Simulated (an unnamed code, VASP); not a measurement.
**Fe: VASP beside the unnamed code**

```
Fe
1.0
    -1.41568    1.41568    1.41568
     1.41568   -1.41568    1.41568
     2.83135    2.83135    0.00000
Fe
2
Cartesian
  0.0000 0.0000 0.0000
  1.4157 1.4157 1.4157
```

Alike in both runs: task single point; functional PBE; k mesh 17 × 17 × 10; occupations fermi-dirac, width 0.1 eV; collinear spin.

|  | VASP | unnamed code |
| --- | --- | --- |
| version | VASP 6.6.1 | unnamed code |
| potentials or method | VASP PAW PBE potentials, release 64 (Fe) | PAW with the unnamed code's default frozen-core files, scalar-relativistic |
| plane-wave cutoff (eV) | 520 | 420 |
| valence electrons in the cell | 16 | 32 |

|  | VASP | unnamed code | unnamed code less VASP |
| --- | --- | --- | --- |
| pressure (GPa) | 0.0 | 0.1 | +0.09 |
| net moment per atom (μB) | 2.18 | 2.16 | -0.019 |
| size of the moment on the site where the two differ most (μB) | 2.17 | 2.20 | +0.031 |

Site moments also hang on the region over which each program counts them. VASP's potentials hold 16 valence electrons a cell and the unnamed code's 32, so a difference there can come from the potentials and not from the codes.

Run times:

|  | VASP | unnamed code |
| --- | --- | --- |
| wall time | not given | 6 s |
| run on | 1 core | 2 threads |
| processor | AMD EPYC 7R43 (Zen 3) | AMD EPYC 9R45 (Zen 5) |
| launch command | `mpirun -np 1 vasp_std > vasp.out` | `dft run input.yaml --threads 2 --pin off --max-ram 6144MiB --backend cpu --events-out ev --progress --plain --runs-dir out` |

Each time is that of a single run on a host shared with other jobs, which can slow it. A time includes anything else that the run computed. The unnamed code was a development build.
